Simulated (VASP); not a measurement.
A run of VASP 6.6.1 is set up as follows.

Contents of INCAR:

```
PREC = Accurate
ENCUT = 600
EDIFF = 1E-6
ISMEAR = -1
SIGMA = 0.1
LREAL = F
LASPH = T
NELM = 120
ALGO = Normal
ISIF = 2
LWAVE = F
LCHARG = F
GGA = PS
NBANDS = 18
GGA_COMPAT = F
```

The input KPOINTS:

```
regular mesh
0
Gamma
  11 11 11
```

File POSCAR:

```
HfO2
1.0
    0.0000000000      2.1503154492      2.1503154492
    2.1503154492      0.0000000000      2.1503154492
    2.1503154492      2.1503154492      0.0000000000
Hf O
1 2
Direct
    0.0000000000      0.0000000000      0.0000000000
    0.2500000000      0.2500000000      0.2500000000
    0.7500000000      0.7500000000      0.7500000000
```

Potentials or basis: VASP PAW PBE potentials, release 64 (Hf_pv, O).

Command:

```bash
$ cat potpaw_PBE.64/Hf_pv/POTCAR potpaw_PBE.64/O/POTCAR > POTCAR
$ mpirun -np 1 vasp_std > vasp.out
```

Estimate the band gap on the k mesh.

4.49 eV (least direct gap 5.28 eV).

What does it give for the pressure?

335.6 GPa.

Caveat: the cell stands under pressure; the PAW data sets were made with another functional, which shifts forces and pressure a little; spin-orbit coupling is left out, which moves the levels of the heavy elements; an odd mesh through Γ misses points on the zone boundary, where band edges can lie.

Time and hardware: the PBEsol single point behind this (3 atoms in its input) took 25 s on one MPI rank of Intel Xeon (Emerald Rapids). The host was shared with other jobs, which can slow a run.
